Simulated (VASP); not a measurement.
# Tl (Im-3m) in VASP: further runs

Runs on Tl. Level: PBE. Tasks: single point.

All numbers are computed with VASP 6.6.1; they aren't measurements. Logs are shortened: lines on timing, memory, paths and dates and some standing lists are left out, and cuts for length are marked.

**1. The cell of the first run**

The structure is cubic, space group Im-3m (No. 229). Conventional cell: a = 3.896 Å, b = 3.896 Å, c = 3.896 Å, α = 90.00°, β = 90.00°, γ = 90.00°. Within 4.4 Å of Tl (site symmetry m-3m) lie 14 Tl at 3.37 to 3.90 Å.

This isn't the form of Tl at room conditions, which is hcp.

**2. Single point, PBE**

Contents of INCAR:

```
SYSTEM = Tl
PREC     = Accurate       ! precision mode
ENCUT    = 520            ! plane-wave cutoff, eV
EDIFF    = 1E-6           ! SCF threshold, eV
ISMEAR   = -1             ! smearing method
SIGMA    = 0.06122561905347299 ! smearing width, eV
LREAL    = .FALSE.        ! projectors in reciprocal space
LASPH    = .TRUE.         ! aspherical terms in the spheres
NELM     = 80             ! most SCF steps
ALGO     = Normal         ! electronic algorithm
ISIF     = 2              ! what is computed and relaxed
LWAVE    = .FALSE.        ! write WAVECAR
LCHARG   = .FALSE.        ! write CHGCAR
GGA      = PE             ! functional
NBANDS   = 12             ! bands
```

Contents of KPOINTS:

```
Automatic mesh
0
G
  20 20 20
  0 0 0
```

Contents of POSCAR:

```
Tl
1.0
   -1.9481780484      1.9481780484      1.9481780484
    1.9481780484     -1.9481780484      1.9481780484
    1.9481780484      1.9481780484     -1.9481780484
Tl
1
Direct
    0.0000000000      0.0000000000      0.0000000000
```

Potentials or basis: VASP PAW PBE potentials, release 64 (Tl_d).

Launch:

```console
> cat potpaw_PBE.64/Tl_d/POTCAR > POTCAR
> mpirun -np 1 vasp_std > vasp.out
```

OUTCAR:

```text
SYSTEM = Tl
   PREC = Accurate
   ENCUT = 520
   EDIFF = 1E-6
   ISMEAR = -1
   LREAL = .FALSE.
   LASPH = .TRUE.
   NELM = 80
   ISIF = 2
   GGA = PE

 ion  position               nearest neighbor table
   1  0.000  0.000  0.000-

  LATTYP: Found a body centered cubic cell.
 ALAT       =     3.8963560968

  Lattice vectors:

 A1 = (  -1.9481780484,   1.9481780484,   1.9481780484)
 A2 = (   1.9481780484,  -1.9481780484,   1.9481780484)
 A3 = (   1.9481780484,   1.9481780484,  -1.9481780484)

Analysis of symmetry for initial positions (statically):
=====================================================================
 Subroutine PRICEL returns:
 Original cell was already a primitive cell.

 Routine SETGRP: Setting up the symmetry group for a
 body centered cubic supercell.

 Subroutine GETGRP returns: Found 48 space group operations
 (whereof 48 operations were pure point group operations)
 out of a pool of 48 trial point group operations.

The static configuration has the point symmetry O_h .

Analysis of symmetry for dynamics (positions and initial velocities):
=====================================================================
 Subroutine PRICEL returns:
 Original cell was already a primitive cell.

 Routine SETGRP: Setting up the symmetry group for a
 body centered cubic supercell.

 Subroutine GETGRP returns: Found 48 space group operations
 (whereof 48 operations were pure point group operations)
 out of a pool of 48 trial point group operations.

The dynamic configuration has the point symmetry O_h .

 Subroutine INISYM returns: Found 48 space group operations
 (whereof 48 operations are pure point group operations),
 and found     1 'primitive' translations

----------------------------------------------------------------------------------------

                                     Primitive cell

  volume of cell :      29.5764

  direct lattice vectors                    reciprocal lattice vectors
    -1.948178048  1.948178048  1.948178048     0.000000000  0.256650053  0.256650053
     1.948178048 -1.948178048  1.948178048     0.256650053  0.000000000  0.256650053
     1.948178048  1.948178048 -1.948178048     0.256650053  0.256650053  0.000000000

  length of vectors
     3.374343362  3.374343362  3.374343362     0.362957986  0.362957986  0.362957986

  position of ions in fractional coordinates (direct lattice)
     0.000000000  0.000000000  0.000000000

  ion indices of the primitive-cell ions
   primitive index   ion index
                 1           1

----------------------------------------------------------------------------------------

 KPOINTS: Automatic mesh

Automatic generation of k-mesh.
 Grid dimensions read from file:
 generate k-points for:   20   20   20

 Generating k-lattice:

  Cartesian coordinates                     Fractional coordinates (reciprocal lattice)
     0.000000000  0.012832503  0.012832503     0.050000000  0.000000000  0.000000000
     0.012832503  0.000000000  0.012832503     0.000000000  0.050000000  0.000000000
     0.012832503  0.012832503  0.000000000     0.000000000  0.000000000  0.050000000

  Length of vectors
     0.018147899  0.018147899  0.018147899

  Shift w.r.t. Gamma in fractional coordinates (k-lattice)
     0.000000000  0.000000000  0.000000000

 Subroutine IBZKPT returns following result:
 ===========================================

 Found    256 irreducible k-points:

 Following reciprocal coordinates:
            Coordinates               Weight
  0.000000  0.000000  0.000000      1.000000
  0.050000  0.000000  0.000000     12.000000
  0.100000  0.000000  0.000000     12.000000
  0.150000  0.000000  0.000000     12.000000
  0.200000  0.000000  0.000000     12.000000
  0.250000  0.000000  0.000000     12.000000
[... 16 lines left out ...]
  0.200000  0.100000  0.000000     48.000000
  0.250000  0.100000  0.000000     48.000000
 [... further k-points ...]
   k-points           NKPTS =    256   k-points in BZ     NKDIM =    256   number of bands    NBANDS=     12
   number of dos      NEDOS =    301   number of ions     NIONS =      1
   total plane-waves  NPLWV =  21952
   dimension x,y,z NGX =    28 NGY =   28 NGZ =   28
   dimension x,y,z NGXF=    56 NGYF=   56 NGZF=   56
   ions per type =               1
   NGX,Y,Z   is equivalent  to a cutoff of  13.79, 13.79, 13.79 a.u.
   NGXF,Y,Z  is equivalent  to a cutoff of  27.59, 27.59, 27.59 a.u.
 SYSTEM =  Tl
   PREC   = accura    normal or accurate (medium, high low for compatibility)
   ISTART =      0    job   : 0-new  1-cont  2-samecut
   ICHARG =      2    charge: 1-file 2-atom 10-const
   ISPIN  =      1    spin polarized calculation?
   LNONCOLLINEAR =      F non collinear calculations
   LSORBIT =      F    spin-orbit coupling
   LASPH  =      T    aspherical Exc in radial PAW
   ENCUT  =  520.0 eV  38.22 Ry    6.18 a.u.   6.27  6.27  6.27*2*pi/ulx,y,z
   NELM   =     80;   NELMIN=  2; NELMDL= -5     # of ELM steps
   EDIFF  = 0.1E-05   stopping-criterion for ELM
   LREAL  =      F    real-space projection
[... 7 lines left out ...]
   TEBEG  =    0.0;   TEEND  =   0.0 temperature during run
   PSTRESS=    0.0 pullay stress
   NELECT =      13.0000    total number of electrons
   NUPDOWN=      -1.0000    fix difference up-down
   EMIN   =  10.00;   EMAX   =-10.00  energy-range for DOS
   EFERMI =   0.00;   METHOD = LEGACY
   ISMEAR =    -1;   SIGMA  =   0.06  broadening in eV -4-tet -1-fermi 0-gaus
   EFERMI_NEDOS =   21; number of points for ismear=-14 and -15
   IALGO  =     38    algorithm
   IMIX   =      4    mixing-type and parameters
     AMIX     =   0.40;   BMIX     =  1.00
     AMIX_MAG =   1.60;   BMIX_MAG =  1.00
  volume/ion in A,a.u.               =      29.58       199.59
  Fermi-wavevector in a.u.,A,eV,Ry     =   1.244727  2.352192 21.080109  1.549344
  Thomas-Fermi vector in A             =   2.378980
   LORBIT       =      0    0 simple, 1 ext, 2 COOP (PROOUT), +10 PAW based schemes
   GGA     = PE    functional components
   LHFCALC =     F    Hartree Fock is set to
   AEXX    =    0.0000 exact exchange contribution
   IVDW    =     0    specifies the selected vdW correction
   LEPSILON=     F    determine dielectric tensor
   LRPA    =     F    only Hartree local field effects (RPA)
 non-spin polarized calculation
  energy-cutoff  :      520.00
  volume of cell :       29.58
 maximum number of plane-waves:       811
 NGX is ok and might be reduce to    28

 number of electron      13.0000003 magnetization

 Free energy of the ion-electron system (eV)
  ---------------------------------------------------
  ext. energy  EPLUGINS =         0.00000000
  ---------------------------------------------------
  free energy    TOTEN  =        -2.21390549 eV

  energy without entropy =       -2.20732458  energy(sigma->0) =       -2.21061503

 E-fermi :   6.2343     XC(G=0): -10.0251

 val. band max:        6.2322194997   @ k =   0.2500   0.2000   0.0500
 cond. band min:       6.2450115027   @ k =   0.2500   0.1500   0.1000
 fundamental gap:      0.0127920030
 Fermi energy:         6.2342936795

 k-point     1 :       0.0000    0.0000    0.0000
  band No.  band energies     occupation
      1      -5.4034      2.00000
      2      -5.4034      2.00000
      3      -5.4034      2.00000
      4      -5.0057      2.00000
      5      -5.0057      2.00000
      6      -3.5893      2.00000
      7      16.7124      0.00000
      8      16.7124      0.00000
      9      16.7124      0.00000
     10      18.4920      0.00000
     11      18.4920      0.00000
     12      18.4920      0.00000

 k-point     2 :       0.0500    0.0000    0.0000
  band No.  band energies     occupation
      1      -5.4075      2.00000
      2      -5.4000      2.00000
      3      -5.3885      2.00000
      4      -5.0103      2.00000
      5      -5.0057      2.00000
      6      -3.5345      2.00000
      7      16.0706      0.00000
      8      16.4988      0.00000
      9      16.5961      0.00000
     10      18.2193      0.00000
     11      18.4361      0.00000
     12      18.4551      0.00000

 k-point     3 :       0.1000    0.0000    0.0000
  band No.  band energies     occupation
      1      -5.4196      2.00000
      2      -5.3925      2.00000
      3      -5.3449      2.00000
      4      -5.0230      2.00000
      5      -5.0060      2.00000
      6      -3.3682      2.00000
      7      14.6310      0.00000
      8      15.9550      0.00000
      9      16.2471      0.00000
     10      17.7816      0.00000
     11      18.2910      0.00000
     12      18.4780      0.00000
[... 286 lines left out ...]
 k-point    23 :       0.2000    0.1000    0.0000
  band No.  band energies     occupation
      1      -5.4755      2.00000
      2      -5.3966      2.00000
      3      -5.0929      2.00000
      4      -5.0705      2.00000
      5      -5.0062      2.00000
      6      -1.9990      2.00000
      7       9.5843      0.00000
      8      12.4790      0.00000
      9      14.1773      0.00000
     10      17.5121      0.00000
     11      18.8311      0.00000
     12      19.1708      0.00000

 k-point    24 :       0.2500    0.1000    0.0000
  band No.  band energies     occupation
      1      -5.4996      2.00000
      2      -5.4161      2.00000
      3      -5.0708      2.00000
      4      -5.0263      2.00000
      5      -4.9825      2.00000
      6      -1.3752      2.00000
      7       8.1018      0.00000
      8      11.8654      0.00000
      9      13.7140      0.00000
     10      17.2770      0.00000
     11      18.9654      0.00000
     12      19.4232      0.00000

 [... further k-points ...]
[... 5 lines left out ...]
  --------------------------------------------------------------------------------------
  -------------------------------------------------------------------------------------
  Total        0.3344738      0.3344738      0.3344738      0.0000000      0.0000000      0.0000000
  in kB       18.1186871     18.1186871     18.1186871      0.0000000      0.0000000      0.0000000
  external PRESSURE =      18.1186871 kB  Pullay stress =       0.0000000 kB

 VOLUME and BASIS-vectors are now :
 -----------------------------------------------------------------------------
  energy-cutoff  :      520.00
  volume of cell :       29.58
      direct lattice vectors                 reciprocal lattice vectors
    -1.948178048  1.948178048  1.948178048     0.000000000  0.256650053  0.256650053
     1.948178048 -1.948178048  1.948178048     0.256650053  0.000000000  0.256650053
     1.948178048  1.948178048 -1.948178048     0.256650053  0.256650053  0.000000000

 POSITION                                       TOTAL-FORCE (eV/Angst)
 -----------------------------------------------------------------------------------
      0.00000      0.00000      0.00000        -0.000000      0.000000     -0.000000
 -----------------------------------------------------------------------------------
    total drift:                               -0.000000     -0.000000     -0.000000

  FREE ENERGIE OF THE ION-ELECTRON SYSTEM (eV)
  ---------------------------------------------------
  free  energy   TOTEN  =        -2.2139054857 eV

  energy  without entropy=       -2.2073245814  energy(sigma->0) =       -2.21061503
```

It took 57 s on 1 thread of Intel Xeon Platinum 8259CL at 2.50GHz (Skylake/Cascade Lake), shared host; peak memory 0.22 GiB.

What came out:

| Quantity | Value |
| --- | --- |
| Free energy | -2.2139 eV |
| Pressure | 1.8 GPa |
| Band gap on the k mesh | zero (an odd number of electrons rules out a gap without spin polarisation) |

Caveat: spin-orbit coupling is left out, which moves the levels of the heavy elements.

**3. Single point, PBE**

This run uses another cell than the first one, of 30.21 Å³/atom.

Contents of INCAR:

```
SYSTEM = Tl
  PREC = Accurate
  ENCUT = 520
  EDIFF = 1E-7
  ISMEAR = -1
  SIGMA = 0.06122561905347299
  LREAL = .False.
  LASPH = .True.
  NELM = 60
  ALGO = Normal
  ISIF = 2
  LWAVE = .False.
  LCHARG = .True.
  GGA = PE
  LELF = .True.
  LVHAR = .True.
  NBANDS = 12
```

Contents of KPOINTS:

```
Automatic mesh
0
Gamma
  20 20 20
  0 0 0
```

Contents of POSCAR:

```
Tl
1.0
   -1.9618980641      1.9618980641      1.9618980641
    1.9618980641     -1.9618980641      1.9618980641
    1.9618980641      1.9618980641     -1.9618980641
Tl
1
Direct
    0.0000000000      0.0000000000      0.0000000000
```

Potentials or basis: VASP PAW PBE potentials, release 64 (Tl_d).

Launch:

```console
> cat potpaw_PBE.64/Tl_d/POTCAR > POTCAR
> mpirun -np 1 vasp_std > vasp.out
```

Run time: 60 s. Hardware: 1 thread of Intel Xeon Platinum 8259CL at 2.50GHz (Skylake/Cascade Lake), shared host; peak memory 0.22 GiB.

It converged, with:

* Free energy: -2.2199 eV
* Pressure: 1.1 GPa
* Band gap on the k mesh: zero (an odd number of electrons rules out a gap without spin polarisation)

Levels at points of the mesh, in eV from the Fermi level:
```
           k point  band 2  band 3  band 4  band 5  band 6  band 7  band 8  band 9  band 10  band 11
(0.00, 0.00, 0.00)  -11.61  -11.61  -11.23  -11.23   -9.69   10.26   10.26   10.26    12.20    12.20
(0.50, 0.00, 0.00)  -11.73  -11.26  -11.23  -10.99   -5.06   -2.53    5.60    6.98     9.68    10.92
(0.50, 0.50, 0.50)  -11.78  -11.05  -11.05  -11.05   -1.90    1.44    1.44    1.44     6.33     6.33
```

Caveat: spin-orbit coupling is left out, which moves the levels of the heavy elements.
